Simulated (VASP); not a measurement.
Runs of VASP 6.6.1 on PbF2. The structure is that of space group Fm-3m (No. 225), or close to it. The cells are those of the table. 

```csv
cell,gap on the mesh (eV),pressure (GPa)
"a = 4.295, b = 4.295, c = 4.326 Å, angles 59.8, 59.8, 60.5°, 3 atoms",4.36,(b)
"a = 4.295, b = 4.295, c = 4.263 Å, angles 60.2, 60.2, 59.5°, 3 atoms",4.39,-3.2
"a = 4.233, b = 4.233, c = 4.137 Å, angles 60.7, 60.7, 58.5°, 3 atoms",4.30,(a)
"a = 4.232, b = 4.232, c = 4.263 Å, angles 59.8, 59.8, 60.5°, 3 atoms",4.36,-1.4
"a = 4.263, b = 4.263, c = 4.200 Å, angles 60.5, 60.5, 59.0°, 3 atoms",4.35,-1.4
"a = 4.200, b = 4.200, c = 4.137 Å, angles 60.5, 60.5, 59.0°, 3 atoms",4.35,1.8
"a = 4.232, b = 4.232, c = 4.200 Å, angles 60.2, 60.2, 59.5°, 3 atoms",4.39,-0.4
```

Alike in all rows: task single point; level PBE+D3(BJ); potentials or basis VASP PAW PBE potentials, release 64 (Pb_d, F); no spin polarisation; k mesh 8 × 8 × 8; cutoff (eV) 520; smearing gaussian 0.05 eV.

**Question.** Estimate the missing entries.

**Answer.** (a) 0.6; (b) -3.8.

Caveats: spin-orbit coupling is left out, which moves the levels of the heavy elements; the cell stands under tension (at least some runs).

A k mesh can miss the band edges, and the runs leave out spin-orbit coupling on Pb.

Time and hardware: 7 timed runs behind this (PBE+D3(BJ) single point; inputs of 3 atoms) took 19 to 24 s of wall time each (median 21 s), on one MPI rank of Intel Xeon 6975P-C (Granite Rapids). Launch command: `mpirun -np 1 vasp_std > vasp.out`. The hosts were shared with other jobs, which can slow a run.
